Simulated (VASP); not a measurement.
# BaGa2Si2 (P1) in VASP: single point with r2SCAN

Aim: the single point of BaGa2Si2 with r2SCAN.

All numbers are computed with VASP 6.6.1; they aren't measurements. Logs are shortened: lines on timing, memory, paths and dates and some standing lists are left out, and cuts for length are marked.

### 1 The cell of the first run

The typed cell holds 5 atoms: a = 4.608 Å, b = 4.603 Å, c = 6.379 Å, α = 68.74°, β = 68.98°, γ = 90.35°.

### 2 Single point, r2SCAN

Input file POSCAR:

```
BaGa2Si2
1.0
   -0.0142430000      4.6081850000      0.0007710000
    4.6025780000     -0.0142430000     -0.0107990000
    2.3070450000      2.2960510000     -5.4856840000
Ba Ga Si
1 2 2
Direct
    0.9614470000      0.0547590000      0.0136360000
    0.7360040000      0.2929200000      0.4593210000
    0.2347450000      0.7414980000      0.5203410000
    0.4021700000      0.3884690000      0.2174000000
    0.6375900000      0.6483380000      0.7498060000
```

Input file INCAR.step1:

```
PREC = Accurate ; ENCUT = 550
ISMEAR = -1 ; SIGMA = 0.1
LREAL = F ; LASPH = T
NELM = 120 ; NBANDS = 30
GGA = PE ; ALGO = Normal
EDIFF = 1E-5 ; LWAVE = T
LCHARG = F ; GGA_COMPAT = F
```

Input file INCAR.step2:

```
PREC = Accurate ; ENCUT = 550
EDIFF = 1E-6 ; ISMEAR = -1
SIGMA = 0.1 ; LREAL = F
LASPH = T ; NELM = 120
ALGO = Normal ; ISIF = 2
LWAVE = F ; LCHARG = F
METAGGA = R2SCAN ; LMIXTAU = T
NBANDS = 30 ; ISTART = 1
GGA_COMPAT = F
```

Input file KPOINTS:

```
Automatic mesh
0
Gamma
  4 4 4
  0 0 0.5
```

Potentials or basis: VASP PAW PBE potentials, release 64 (Ba_sv, Ga_d, Si).

Command:

```
$ cat potpaw_PBE.64/Ba_sv/POTCAR potpaw_PBE.64/Ga_d/POTCAR potpaw_PBE.64/Si/POTCAR > POTCAR
$ cp INCAR.step1 INCAR
$ mpirun -np 1 vasp_std > vasp.out
$ cp INCAR.step2 INCAR
$ mpirun -np 1 vasp_std > vasp.out
```

OUTCAR:

```text
PREC = Accurate
   ENCUT = 550
   EDIFF = 1E-6
   ISMEAR = -1
   LREAL = F
   LASPH = T
   NELM = 120
   ISIF = 2
   METAGGA = R2SCAN
   ISTART = 1

 ion  position               nearest neighbor table
   1  0.961  0.055  0.014-   4 3.13   2 3.24   5 3.32   3 3.37   4 3.39   2 3.47   4 3.51   3 3.54
                             5 3.55   5 3.58   3 3.70   3 3.75   4 3.78   2 3.81   2 3.82   5 3.83
   2  0.736  0.293  0.459-   4 2.48   5 2.80   5 2.81   4 2.84   1 3.24   1 3.47   1 3.81   1 3.82

   3  0.235  0.741  0.520-   5 2.56   5 2.70   4 2.82   4 2.86   1 3.37   1 3.54   1 3.70   1 3.75

   4  0.402  0.388  0.217-   2 2.48   5 2.56   3 2.82   2 2.84   3 2.86   1 3.13   1 3.39   1 3.51
                             1 3.78
   5  0.638  0.648  0.750-   3 2.56   4 2.56   3 2.70   2 2.80   2 2.81   1 3.32   1 3.55   1 3.58
                             1 3.83

  LATTYP: Found a triclinic cell.
 ALAT       =     9.1008043878
 B/A-ratio  =     0.5063516234
 C/A-ratio  =     1.2044397335
 COS(alpha) =     0.0003424333
 COS(beta)  =     0.6012923863
 COS(gamma) =     0.7581694890

  Lattice vectors:

 A1 = (   2.2670470000,   6.9060760000,   5.4764270000)
 A2 = (  -0.0142430000,   4.6081850000,   0.0007710000)
 A3 = (  -0.0257550000,   0.0018400000,  10.9613400000)

Analysis of symmetry for initial positions (statically):
=====================================================================
 Subroutine PRICEL returns:
 Original cell was already a primitive cell.

 Routine SETGRP: Setting up the symmetry group for a
 triclinic supercell.

 Subroutine GETGRP returns: Found  1 space group operations
 (whereof  1 operations were pure point group operations)
 out of a pool of  2 trial point group operations.

The static configuration has the point symmetry C_1 .

Analysis of symmetry for dynamics (positions and initial velocities):
=====================================================================
 Subroutine PRICEL returns:
 Original cell was already a primitive cell.

 Routine SETGRP: Setting up the symmetry group for a
 triclinic supercell.

 Subroutine GETGRP returns: Found  1 space group operations
 (whereof  1 operations were pure point group operations)
 out of a pool of  2 trial point group operations.

The dynamic configuration has the point symmetry C_1 .

 Subroutine INISYM returns: Found  1 space group operations
 (whereof  1 operations are pure point group operations),
 and found     1 'primitive' translations

----------------------------------------------------------------------------------------

                                     Primitive cell

  volume of cell :     116.2407

  direct lattice vectors                    reciprocal lattice vectors
    -0.014243000  4.608185000  0.000771000     0.000885470  0.216992655  0.091195377
     4.602578000 -0.014243000 -0.010799000     0.217486822  0.000656860  0.091740623
     2.307045000  2.296051000 -5.485684000    -0.000428015  0.000029205 -0.182460454

  length of vectors
     4.608207076  4.602612707  6.378639022     0.235378830  0.236045104  0.182460959

  position of ions in fractional coordinates (direct lattice)
     0.961447000  0.054759000  0.013636000
     0.736004000  0.292920000  0.459321000
     0.234745000  0.741498000  0.520341000
     0.402170000  0.388469000  0.217400000
     0.637590000  0.648338000  0.749806000

  ion indices of the primitive-cell ions
   primitive index   ion index
                 1           1
                 2           2
                 3           3
                 4           4
                 5           5

----------------------------------------------------------------------------------------

 KPOINTS: Automatic mesh

Automatic generation of k-mesh.
 Grid dimensions read from file:
 generate k-points for:    4    4    4

 Generating k-lattice:

  Cartesian coordinates                     Fractional coordinates (reciprocal lattice)
     0.000221368  0.054248164  0.022798844     0.250000000 -0.000000000  0.000000000
     0.054371706  0.000164215  0.022935156    -0.000000000  0.250000000  0.000000000
    -0.000107004  0.000007301 -0.045615114     0.000000000  0.000000000  0.250000000

  Length of vectors
     0.058844707  0.059011276  0.045615240

  Shift w.r.t. Gamma in fractional coordinates (k-lattice)
     0.000000000  0.000000000  0.500000000

 Subroutine IBZKPT returns following result:
 ===========================================

 Found     32 irreducible k-points:

 Following reciprocal coordinates:
            Coordinates               Weight
  0.000000  0.000000  0.125000      2.000000
  0.250000  0.000000  0.125000      2.000000
  0.500000  0.000000  0.125000      2.000000
 -0.250000  0.000000  0.125000      2.000000
  0.000000  0.250000  0.125000      2.000000
  0.250000  0.250000  0.125000      2.000000
[... 16 lines left out ...]
  0.500000  0.250000  0.375000      2.000000
 -0.250000  0.250000  0.375000      2.000000
 [... further k-points ...]
   k-points           NKPTS =     32   k-points in BZ     NKDIM =     32   number of bands    NBANDS=     30
   number of dos      NEDOS =    301   number of ions     NIONS =      5
   total plane-waves  NPLWV =  64800
   dimension x,y,z NGX =    36 NGY =   36 NGZ =   50
   dimension x,y,z NGXF=    72 NGYF=   72 NGZF=  100
   ions per type =               1   2   2
   NGX,Y,Z   is equivalent  to a cutoff of  12.99, 13.00, 13.03 a.u.
   NGXF,Y,Z  is equivalent  to a cutoff of  25.97, 26.01, 26.06 a.u.
 SYSTEM =  unknown system
   PREC   = accura    normal or accurate (medium, high low for compatibility)
   ISTART =      1    job   : 0-new  1-cont  2-samecut
   ICHARG =      0    charge: 1-file 2-atom 10-const
   ISPIN  =      1    spin polarized calculation?
   LNONCOLLINEAR =      F non collinear calculations
   LSORBIT =      F    spin-orbit coupling
   LASPH  =      T    aspherical Exc in radial PAW
   ENCUT  =  550.0 eV  40.42 Ry    6.36 a.u.   8.81  8.80 12.20*2*pi/ulx,y,z
   NELM   =    120;   NELMIN=  2; NELMDL=  0     # of ELM steps
   EDIFF  = 0.1E-05   stopping-criterion for ELM
   LREAL  =      F    real-space projection
   EDIFFG = 0.1E-04   stopping-criterion for IOM
   NSW    =      0    number of steps for IOM
   IBRION =     -1    ionic relax: 0-MD 1-quasi-New 2-CG
   NFREE  =      0    steps in history (QN), initial steepest desc. (CG)
   ISIF   =      2    stress and relaxation
   ISYM   =      2    0-nonsym 1-usesym 2-fastsym
   POTIM  = 0.5000    time-step for ionic-motion
   TEBEG  =    0.0;   TEEND  =   0.0 temperature during run
   PSTRESS=    0.0 pullay stress
   NELECT =      44.0000    total number of electrons
   NUPDOWN=      -1.0000    fix difference up-down
   EMIN   =  10.00;   EMAX   =-10.00  energy-range for DOS
   EFERMI =   0.00;   METHOD = LEGACY
   ISMEAR =    -1;   SIGMA  =   0.10  broadening in eV -4-tet -1-fermi 0-gaus
   EFERMI_NEDOS =   21; number of points for ismear=-14 and -15
   IALGO  =     38    algorithm
   IMIX   =      4    mixing-type and parameters
     AMIX     =   0.40;   BMIX     =  1.00
     AMIX_MAG =   1.60;   BMIX_MAG =  1.00
  volume/ion in A,a.u.               =      23.25       156.89
  Fermi-wavevector in a.u.,A,eV,Ry     =   1.184240  2.237889 19.081137  1.402424
  Thomas-Fermi vector in A             =   2.320458
   LORBIT       =      0    0 simple, 1 ext, 2 COOP (PROOUT), +10 PAW based schemes
   METAGGA = R2SCAN    functional components
   LHFCALC =     F    Hartree Fock is set to
   AEXX    =    0.0000 exact exchange contribution
   IVDW    =     0    specifies the selected vdW correction
   LEPSILON=     F    determine dielectric tensor
   LRPA    =     F    only Hartree local field effects (RPA)
 non-spin polarized calculation
  energy-cutoff  :      550.00
  volume of cell :      116.24
 maximum number of plane-waves:      3420
   NGX = 17   NGY = 17   NGZ = 25

 number of electron      44.0000000 magnetization

 Free energy of the ion-electron system (eV)
  ---------------------------------------------------
  ext. energy  EPLUGINS =         0.00000000
  ---------------------------------------------------
  free energy    TOTEN  =       -67.51785998 eV

  energy without entropy =      -67.43275801  energy(sigma->0) =      -67.47530899

 E-fermi :   5.3690     XC(G=0): -10.5694

 val. band max:        5.2584471415   @ k =  -0.2500  -0.0000   0.3750
 cond. band min:       5.3820331594   @ k =  -0.2500  -0.0000   0.3750
 fundamental gap:      0.1235860179
 Fermi energy:         5.3690073817

 k-point     1 :       0.0000    0.0000    0.1250
  band No.  band energies     occupation
      1     -23.7874      2.00000
      2     -10.4503      2.00000
      3     -10.4232      2.00000
      4     -10.3814      2.00000
      5     -10.3757      2.00000
      6     -10.3500      2.00000
[... 22 lines left out ...]
     29       9.6822      0.00000
     30      10.0526      0.00000

 k-point     2 :       0.2500    0.0000    0.1250
  band No.  band energies     occupation
      1     -23.7811      2.00000
      2     -10.4276      2.00000
      3     -10.4052      2.00000
      4     -10.3775      2.00000
      5     -10.3709      2.00000
      6     -10.3407      2.00000
[... 22 lines left out ...]
     29       9.4281      0.00000
     30       9.8839      0.00000

 k-point     3 :       0.5000    0.0000    0.1250
  band No.  band energies     occupation
      1     -23.7744      2.00000
      2     -10.3920      2.00000
      3     -10.3736      2.00000
      4     -10.3683      2.00000
      5     -10.3582      2.00000
      6     -10.3476      2.00000
[... 22 lines left out ...]
     29      10.0024      0.00000
     30      10.5574      0.00000

 k-point     4 :      -0.2500    0.0000    0.1250
  band No.  band energies     occupation
      1     -23.7807      2.00000
      2     -10.4262      2.00000
      3     -10.4040      2.00000
      4     -10.3717      2.00000
      5     -10.3668      2.00000
      6     -10.3405      2.00000
[... 616 lines left out ...]
     29       9.4325      0.00000
     30      10.2996      0.00000

 k-point    23 :       0.5000    0.2500    0.3750
  band No.  band energies     occupation
      1     -23.7682      2.00000
      2     -10.3947      2.00000
      3     -10.3896      2.00000
      4     -10.3761      2.00000
      5     -10.3624      2.00000
      6     -10.3507      2.00000
[... 22 lines left out ...]
     29      10.2380      0.00000
     30      10.4192      0.00000

 k-point    24 :      -0.2500    0.2500    0.3750
  band No.  band energies     occupation
      1     -23.7741      2.00000
      2     -10.4093      2.00000
      3     -10.3961      2.00000
      4     -10.3887      2.00000
      5     -10.3574      2.00000
      6     -10.3446      2.00000
[... 22 lines left out ...]
     29       9.3820      0.00000
     30      10.1885      0.00000

 [... further k-points ...]
[... 5 lines left out ...]
  --------------------------------------------------------------------------------------
  -------------------------------------------------------------------------------------
  Total       -0.9736079     -0.4244896     -1.5222092     -0.5716120     -0.1108550      0.0058330
  in kB      -13.4195060     -5.8508572    -20.9810282     -7.8786849     -1.5279447      0.0803984
  external PRESSURE =     -13.4171305 kB  Pullay stress =       0.0000000 kB

 VOLUME and BASIS-vectors are now :
 -----------------------------------------------------------------------------
  energy-cutoff  :      550.00
  volume of cell :      116.24
      direct lattice vectors                 reciprocal lattice vectors
    -0.014243000  4.608185000  0.000771000     0.000885470  0.216992655  0.091195377
     4.602578000 -0.014243000 -0.010799000     0.217486822  0.000656860  0.091740623
     2.307045000  2.296051000 -5.485684000    -0.000428015  0.000029205 -0.182460454

 POSITION                                       TOTAL-FORCE (eV/Angst)
 -----------------------------------------------------------------------------------
      0.26980      4.46105     -0.07465        -0.999763      0.704796      0.503428
      2.39738      4.44209     -2.52229         0.134308      0.620361     -0.871651
      4.60991      2.26592     -2.86225         0.071631      0.158952      0.365930
      2.28378      2.34690     -1.19647         0.621251     -0.985740     -0.704942
      4.70478      4.65049     -4.11971         0.172573     -0.498369      0.707235
 -----------------------------------------------------------------------------------
    total drift:                                0.008988     -0.004071     -0.000842

  FREE ENERGIE OF THE ION-ELECTRON SYSTEM (eV)
  ---------------------------------------------------
  free  energy   TOTEN  =       -67.5178599772 eV

  energy  without entropy=      -67.4327580119  energy(sigma->0) =      -67.47530899
```

Wall time 5.1 min (1 thread of Intel Xeon (Emerald Rapids), shared host); peak memory 0.34 GiB.

What came out:

* Free energy: -67.5179 eV
* Pressure: -1.3 GPa
* Largest force: 1.362 eV/Å
* Band gap on the k mesh: zero (bands 22 and 23 overlap by 1.04 eV)

Forces on the atoms (eV/Å):
```
Ba  -1.000  0.705  0.503
Ga   0.134  0.620 -0.872
Ga   0.072  0.159  0.366
Si   0.621 -0.986 -0.705
Si   0.173 -0.498  0.707
```

Stress tensor (GPa, compression positive):
```
-1.34 -0.79  0.01
-0.79 -0.59 -0.15
 0.01 -0.15 -2.10
```

Levels at points of the mesh, in eV from the Fermi level:
```csv
k point,band 20,band 21,band 22,band 23,band 24,band 25
"(0.00, 0.00, 0.12)",-3.28,-1.69,-1.07,-0.26,0.61,2.16
```

Caveat: the k points lie up to 0.37 Å⁻¹ apart, too coarse for converged energies and pressures of a metal; the PAW data sets were made with another functional, which shifts forces and pressure a little; spin-orbit coupling is left out, which moves the levels of the heavy elements.

The gap in the log of VASP goes by the Fermi energy; the results here count the filled bands.